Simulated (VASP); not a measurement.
# Al2IrAu4 (I-4) in VASP: relaxation of the atoms with LDA

Aim: the relaxation of the atoms of Al2IrAu4 with LDA.

Everything below comes from runs of VASP 6.6.1. Logs are shortened: lines on timing, memory, paths and dates and some standing lists are left out, and cuts for length are marked.

## 1. The cell of the first run

It takes space group I-4 (No. 82, tetragonal). The conventional cell has a = 5.203 Å, b = 5.203 Å, c = 10.494 Å, α = 90.00°, β = 90.00°, γ = 90.00°. Within 3.0 Å of Al (site symmetry -4) lie 4 Au at 2.26 Å. Al (site symmetry -4) has 4 Au at 2.26 Å within 3.0 Å. Within 3.0 Å of Au (site symmetry 1) lie 2 Al at 2.26 Å and 1 Ir at 2.26 Å. Ir (site symmetry -4) has 4 Au at 2.26 Å within 3.0 Å.

## 2. Relaxation of the atoms, LDA

The input, INCAR:

```
PREC = Accurate
ENCUT = 520
EDIFF = 1E-6
ISMEAR = -1
SIGMA = 0.1
LREAL = False
LASPH = True
NELM = 100
ALGO = Normal
ISIF = 2
LWAVE = False
LCHARG = False
IBRION = 2
NSW = 60
EDIFFG = -0.03
```

The input, KPOINTS:

```
Automatic mesh
0
Gamma
  5 5 5
```

The input, POSCAR:

```
Al2IrAu4
1.0
    0.0000000000      5.2028280000      0.0000000000
    5.2028280000      0.0000000000      0.0000000000
    2.6014140000      2.6014140000     -5.2470230000
Al Au Ir
2 4 1
Direct
    0.7500000000      0.2500000000      0.5000000000
    0.5000000000      0.5000000000      0.0000000000
    0.3750000000      0.3750000000      0.7500000000
    0.6250000000      0.1250000000      0.2500000000
    0.8750000000      0.8750000000      0.7500000000
    0.1250000000      0.6250000000      0.2500000000
    0.0000000000      0.0000000000      0.0000000000
```

Potentials or basis: VASP PAW LDA potentials, release 64 (Al, Au, Ir).

Started as:

```bash
cat potpaw_LDA.64/Al/POTCAR potpaw_LDA.64/Au/POTCAR potpaw_LDA.64/Ir/POTCAR > POTCAR
mpirun -np 1 vasp_std > vasp.out
```

OUTCAR:

```text
PREC = Accurate
   ENCUT = 520
   EDIFF = 1E-6
   ISMEAR = -1
   LREAL = False
   LASPH = True
   NELM = 100
   ISIF = 2
   IBRION = 2
   NSW = 60
   EDIFFG = -0.03

 ion  position               nearest neighbor table
   1  0.750  0.250  0.500-   3 2.26   4 2.26   5 2.26   6 2.26
   2  0.500  0.500  0.000-   3 2.26   4 2.26   5 2.26   6 2.26
   3  0.375  0.375  0.750-   1 2.26   2 2.26   7 2.26
   4  0.625  0.125  0.250-   1 2.26   2 2.26   7 2.26
   5  0.875  0.875  0.750-   1 2.26   2 2.26   7 2.26
   6  0.125  0.625  0.250-   1 2.26   2 2.26   7 2.26
   7  0.000  0.000  0.000-   3 2.26   4 2.26   5 2.26   6 2.26

  LATTYP: Found a body centered tetragonal cell.
 ALAT       =     5.2028280000
 C/A-ratio  =     2.0169888376

  Lattice vectors:

 A1 = (  -2.6014140000,   2.6014140000,   5.2470230000)
 A2 = (   2.6014140000,  -2.6014140000,   5.2470230000)
 A3 = (   2.6014140000,   2.6014140000,  -5.2470230000)

Analysis of symmetry for initial positions (statically):
=====================================================================
 Subroutine PRICEL returns:
 Original cell was already a primitive cell.

 Routine SETGRP: Setting up the symmetry group for a
 body centered tetragonal supercell.

 Subroutine GETGRP returns: Found  4 space group operations
 (whereof  4 operations were pure point group operations)
 out of a pool of 16 trial point group operations.

The static configuration has the point symmetry S_4 .

Analysis of symmetry for dynamics (positions and initial velocities):
=====================================================================
 Subroutine PRICEL returns:
 Original cell was already a primitive cell.

 Routine SETGRP: Setting up the symmetry group for a
 body centered tetragonal supercell.

 Subroutine GETGRP returns: Found  4 space group operations
 (whereof  4 operations were pure point group operations)
 out of a pool of 16 trial point group operations.

The dynamic configuration has the point symmetry S_4 .

 Subroutine INISYM returns: Found  4 space group operations
 (whereof  4 operations are pure point group operations),
 and found     1 'primitive' translations

----------------------------------------------------------------------------------------

                                     Primitive cell

  volume of cell :     142.0339

  direct lattice vectors                    reciprocal lattice vectors
     0.000000000  5.202828000  0.000000000     0.000000000  0.192203163  0.095292130
     5.202828000  0.000000000  0.000000000     0.192203163  0.000000000  0.095292130
     2.601414000  2.601414000 -5.247023000     0.000000000  0.000000000 -0.190584261

  length of vectors
     5.202828000  5.202828000  6.408272775     0.214528893  0.214528893  0.190584261

  position of ions in fractional coordinates (direct lattice)
     0.750000000  0.250000000  0.500000000
     0.500000000  0.500000000  0.000000000
     0.375000000  0.375000000  0.750000000
     0.625000000  0.125000000  0.250000000
     0.875000000  0.875000000  0.750000000
     0.125000000  0.625000000  0.250000000
     0.000000000  0.000000000  0.000000000

  ion indices of the primitive-cell ions
   primitive index   ion index
                 1           1
                 2           2
                 3           3
                 4           4
                 5           5
                 6           6
                 7           7

----------------------------------------------------------------------------------------

 KPOINTS: Automatic mesh

Automatic generation of k-mesh.
 Grid dimensions read from file:
 generate k-points for:    5    5    5

 Generating k-lattice:

  Cartesian coordinates                     Fractional coordinates (reciprocal lattice)
     0.000000000  0.038440633  0.019058426     0.200000000  0.000000000  0.000000000
     0.038440633  0.000000000  0.019058426     0.000000000  0.200000000  0.000000000
     0.000000000  0.000000000 -0.038116852     0.000000000  0.000000000  0.200000000

  Length of vectors
     0.042905779  0.042905779  0.038116852

  Shift w.r.t. Gamma in fractional coordinates (k-lattice)
     0.000000000  0.000000000  0.000000000

 Subroutine IBZKPT returns following result:
 ===========================================

 Found     21 irreducible k-points:

 Following reciprocal coordinates:
            Coordinates               Weight
  0.000000  0.000000  0.000000      1.000000
  0.200000  0.000000 -0.000000      8.000000
  0.400000  0.000000  0.000000      8.000000
  0.200000  0.200000 -0.000000      8.000000
  0.400000  0.200000  0.000000      8.000000
 -0.200000 -0.400000  0.000000      8.000000
[... 13 lines left out ...]
  0.000000  0.000000  0.400000      2.000000
 -0.200000  0.000000  0.400000      4.000000
   k-points           NKPTS =     21   k-points in BZ     NKDIM =     21   number of bands    NBANDS=     35
   number of dos      NEDOS =    301   number of ions     NIONS =      7
   total plane-waves  NPLWV =  76800
   dimension x,y,z NGX =    40 NGY =   40 NGZ =   48
   dimension x,y,z NGXF=    80 NGYF=   80 NGZF=   96
   ions per type =               2   4   1
   NGX,Y,Z   is equivalent  to a cutoff of  12.78, 12.78, 12.45 a.u.
   NGXF,Y,Z  is equivalent  to a cutoff of  25.56, 25.56, 24.90 a.u.
 SYSTEM =  unknown system
   PREC   = accura    normal or accurate (medium, high low for compatibility)
   ISTART =      0    job   : 0-new  1-cont  2-samecut
   ICHARG =      2    charge: 1-file 2-atom 10-const
   ISPIN  =      1    spin polarized calculation?
   LNONCOLLINEAR =      F non collinear calculations
   LSORBIT =      F    spin-orbit coupling
   LASPH  =      T    aspherical Exc in radial PAW
   ENCUT  =  520.0 eV  38.22 Ry    6.18 a.u.   9.67  9.67 11.92*2*pi/ulx,y,z
   NELM   =    100;   NELMIN=  2; NELMDL= -5     # of ELM steps
   EDIFF  = 0.1E-05   stopping-criterion for ELM
   LREAL  =      F    real-space projection
   EDIFFG = -.3E-01   stopping-criterion for IOM
   NSW    =     60    number of steps for IOM
   IBRION =      2    ionic relax: 0-MD 1-quasi-New 2-CG
   NFREE  =      1    steps in history (QN), initial steepest desc. (CG)
   ISIF   =      2    stress and relaxation
   ISYM   =      2    0-nonsym 1-usesym 2-fastsym
   POTIM  = 0.5000    time-step for ionic-motion
   TEBEG  =    0.0;   TEEND  =   0.0 temperature during run
   PSTRESS=    0.0 pullay stress
   NELECT =      59.0000    total number of electrons
   NUPDOWN=      -1.0000    fix difference up-down
   EMIN   =  10.00;   EMAX   =-10.00  energy-range for DOS
   EFERMI =   0.00;   METHOD = LEGACY
   ISMEAR =    -1;   SIGMA  =   0.10  broadening in eV -4-tet -1-fermi 0-gaus
   EFERMI_NEDOS =   21; number of points for ismear=-14 and -15
   IALGO  =     38    algorithm
   IMIX   =      4    mixing-type and parameters
     AMIX     =   0.40;   BMIX     =  1.00
     AMIX_MAG =   1.60;   BMIX_MAG =  1.00
  volume/ion in A,a.u.               =      20.29       136.93
  Fermi-wavevector in a.u.,A,eV,Ry     =   1.221504  2.308308 20.300870  1.492072
  Thomas-Fermi vector in A             =   2.356684
   LORBIT       =      0    0 simple, 1 ext, 2 COOP (PROOUT), +10 PAW based schemes
   GGA     = CA    functional components
   LHFCALC =     F    Hartree Fock is set to
   AEXX    =    0.0000 exact exchange contribution
   IVDW    =     0    specifies the selected vdW correction
   LEPSILON=     F    determine dielectric tensor
   LRPA    =     F    only Hartree local field effects (RPA)
 conjugate gradient relaxation of ions
 non-spin polarized calculation
  energy-cutoff  :      520.00
  volume of cell :      142.03
 maximum number of plane-waves:      3864
   NGX = 19   NGY = 19   NGZ = 23

--------------------------------------- Ionic step        1  -------------------------------------------

 number of electron      58.9999994 magnetization

 Free energy of the ion-electron system (eV)
  ---------------------------------------------------
  ext. energy  EPLUGINS =         0.00000000
  ---------------------------------------------------
  free energy    TOTEN  =       -28.65913970 eV

  energy without entropy =      -28.54636766  energy(sigma->0) =      -28.60275368

------------------------ aborting loop because EDIFF is reached ----------------------------------------

  FORCE on cell =-STRESS in cart. coord.  units (eV):
  Direction    XX          YY          ZZ          XY          YZ          ZX
  --------------------------------------------------------------------------------------
  -------------------------------------------------------------------------------------
  Total       25.0684514     25.0684514     24.4057509     -0.0000000      0.0000000      0.0000000
  in kB      282.7783677    282.7783677    275.3029415     -0.0000002      0.0000000      0.0000000
  external PRESSURE =     280.2865589 kB  Pullay stress =       0.0000000 kB
[... 104 lines left out ...]
  FREE ENERGIE OF THE ION-ELECTRON SYSTEM (eV)
  ---------------------------------------------------
  free  energy   TOTEN  =       -32.0598601479 eV

  energy  without entropy=      -31.9345133526  energy(sigma->0) =      -31.99718675

[... ionic steps 4 to 10 ...]

--------------------------------------- Ionic step       11  -------------------------------------------

 number of electron      58.9999995 magnetization

------------------------ aborting loop because EDIFF is reached ----------------------------------------

  FORCE on cell =-STRESS in cart. coord.  units (eV):
  Direction    XX          YY          ZZ          XY          YZ          ZX
  --------------------------------------------------------------------------------------
  -------------------------------------------------------------------------------------
  Total       -2.4362540     -2.4362540     -2.1438254      0.0000000      0.0000000      0.0000000
  in kB      -27.4815507    -27.4815507    -24.1828843      0.0000001      0.0000000      0.0000000
  external PRESSURE =     -26.3819953 kB  Pullay stress =       0.0000000 kB
[... 67 lines left out ...]
  energy  without entropy=      -34.0229524008  energy(sigma->0) =      -34.10022822

--------------------------------------- Ionic step       13  -------------------------------------------

 number of electron      59.0000002 magnetization

 Free energy of the ion-electron system (eV)
  ---------------------------------------------------
  ext. energy  EPLUGINS =         0.00000000
  ---------------------------------------------------
  free energy    TOTEN  =       -34.17813787 eV

  energy without entropy =      -34.02388015  energy(sigma->0) =      -34.10100901

 E-fermi :   6.3089     XC(G=0): -11.1109

 val. band max:        6.2656020627   @ k =   0.2000   0.0000  -0.0000
 cond. band min:       6.3152438154   @ k =   0.0000   0.0000   0.2000
 fundamental gap:      0.0496417527
 Fermi energy:         6.3089231185

 k-point     1 :       0.0000    0.0000    0.0000
  band No.  band energies     occupation
      1      -2.7493      2.00000
      2      -0.1990      2.00000
      3      -0.0681      2.00000
      4       0.0224      2.00000
      5       0.2038      2.00000
      6       0.2038      2.00000
[... 821 lines left out ...]
  FREE ENERGIE OF THE ION-ELECTRON SYSTEM (eV)
  ---------------------------------------------------
  free  energy   TOTEN  =       -34.1781378725 eV

  energy  without entropy=      -34.0238801550  energy(sigma->0) =      -34.10100901

 reached required accuracy - stopping structural energy minimisation
```

It took 18 min on 1 thread of Intel Xeon Platinum 8259CL at 2.50GHz (Skylake/Cascade Lake), shared host; peak memory 0.28 GiB.

What came out:

```
Free energy                  : -34.1781 eV
Energy gained by relaxing    : 788.4 meV/atom
Ionic steps                  : 13
Pressure after relaxing      : -2.8 GPa
Largest force after relaxing : 0.011 eV/Å
Band gap on the k mesh       : zero (an odd number of electrons rules out a gap without spin polarisation)
```

Forces on the atoms (eV/Å):
```
Al   0.000  0.000  0.000
Al   0.000  0.000  0.000
Au  -0.002 -0.010  0.006
Au  -0.010  0.002 -0.006
Au   0.002  0.010  0.006
Au   0.010 -0.002 -0.006
Ir   0.000  0.000  0.000
```

The path:
| step | energy change (eV) | largest force (eV/Å) | pressure (GPa) |
| --- | --- | --- | --- |
| 1 | 0.0000 | 4.9179 | 28.03 |
| 2 | -2.8416 | 2.8399 | 11.08 |
| 3 | -3.4007 | 2.8651 | 5.86 |
| 4 | -3.8650 | 2.5048 | -0.37 |
| 5 | -4.7004 | 1.2872 | -3.43 |
| 6 | -4.7045 | 1.2221 | -3.50 |
| 7 | -5.0438 | 1.0270 | -3.93 |
| 8 | -5.4296 | 0.6597 | -2.83 |
| 9 | -5.4322 | 0.6127 | -3.14 |
| 10 | -5.5075 | 0.2127 | -2.72 |
| 11 | -5.5085 | 0.2090 | -2.64 |
| 12 | -5.5184 | 0.0510 | -2.77 |
| 13 | -5.5190 | 0.0115 | -2.79 |

Final structure:
```xyz
7
Lattice="0.0000 5.2028 0.0000 5.2028 0.0000 0.0000 2.6014 2.6014 -5.2470" Properties=species:S:1:pos:R:3 pbc="T T T"
Al    2.6014    5.2028   -2.6235
Al    2.6014    2.6014    0.0000
Au    4.2430    3.6285   -3.5931
Au    1.0271    3.5613   -1.6539
Au    6.1627    6.7772   -3.5931
Au    4.1758    1.6416   -1.6539
Ir    0.0000    0.0000    0.0000
```

Caveat: spin-orbit coupling is left out, which moves the levels of the heavy elements.

The gap in the log of VASP goes by the Fermi energy; the results here count the filled bands.